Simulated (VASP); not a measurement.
Here is a VASP 6.6.1 calculation.

File POSCAR:

```
SiC
1.0
    0.0000000000      2.1780497436      2.1780497436
    2.1780497436      0.0000000000      2.1780497436
    2.1780497436      2.1780497436      0.0000000000
Si C
1 1
Direct
    0.2500000000      0.2500000000      0.2500000000
    0.0000000000      0.0000000000      0.0000000000
```

INCAR.step1

```
ALGO     = Normal         # electronic algorithm
EDIFF    = 1E-5           # SCF threshold, eV
ENCUT    = 640            # plane-wave cutoff, eV
GGA      = PE             # functional
GGA_COMPAT= False        
ISIF     = 2              # what is computed and relaxed
ISMEAR   = 0              # smearing method
KPAR     = 8            
LASPH    = True           # aspherical terms in the spheres
LREAL    = False          # projectors in reciprocal space
LWAVE    = True           # write WAVECAR
NBANDS   = 11             # bands
NELM     = 120            # most SCF steps
PREC     = Accurate       # precision mode
SIGMA    = 0.01           # smearing width, eV
```

Contents of INCAR.step2:

```
ALGO     = Normal         # electronic algorithm
EDIFF    = 1E-6           # SCF threshold, eV
ENCUT    = 640            # plane-wave cutoff, eV
GGA      = PE             # functional
GGA_COMPAT= False        
HFSCREEN = 0.2079         # screening, 1/A
ISIF     = 2              # what is computed and relaxed
ISMEAR   = 0              # smearing method
ISTART   = 1            
KPAR     = 8            
LASPH    = True           # aspherical terms in the spheres
LCHARG   = True           # write CHGCAR
LHFCALC  = True           # exact exchange
LREAL    = False          # projectors in reciprocal space
LVHAR    = True         
LWAVE    = False          # write WAVECAR
NBANDS   = 11             # bands
NELM     = 120            # most SCF steps
PREC     = Accurate       # precision mode
PRECFOCK = Normal       
SIGMA    = 0.01           # smearing width, eV
```

Contents of KPOINTS:

```
k-points
0
Gamma
  8 8 8
```

Potentials or basis: VASP PAW PBE potentials, release 64 (Si, C).

Run with:

```sh
$ cat potpaw_PBE.64/Si/POTCAR potpaw_PBE.64/C/POTCAR > POTCAR
$ cp INCAR.step1 INCAR
$ mpirun -np 8 vasp_std > vasp.out
$ cp INCAR.step2 INCAR
$ mpirun -np 8 vasp_std > vasp.out
```

(1) Predict the pressure.

(2) Predict the band gap on the k mesh.

Answers

(1) -1.7 GPa.

(2) 2.23 eV (least direct gap 5.73 eV).

Caveat: the PAW data sets were made with another functional, which shifts forces and pressure a little.

The HSE06 single point behind this (2 atoms in its input) needed 2.6 min (wall time) on 8 MPI ranks of AMD EPYC 9R45 (Zen 5). The host was shared with other jobs, which can slow a run.
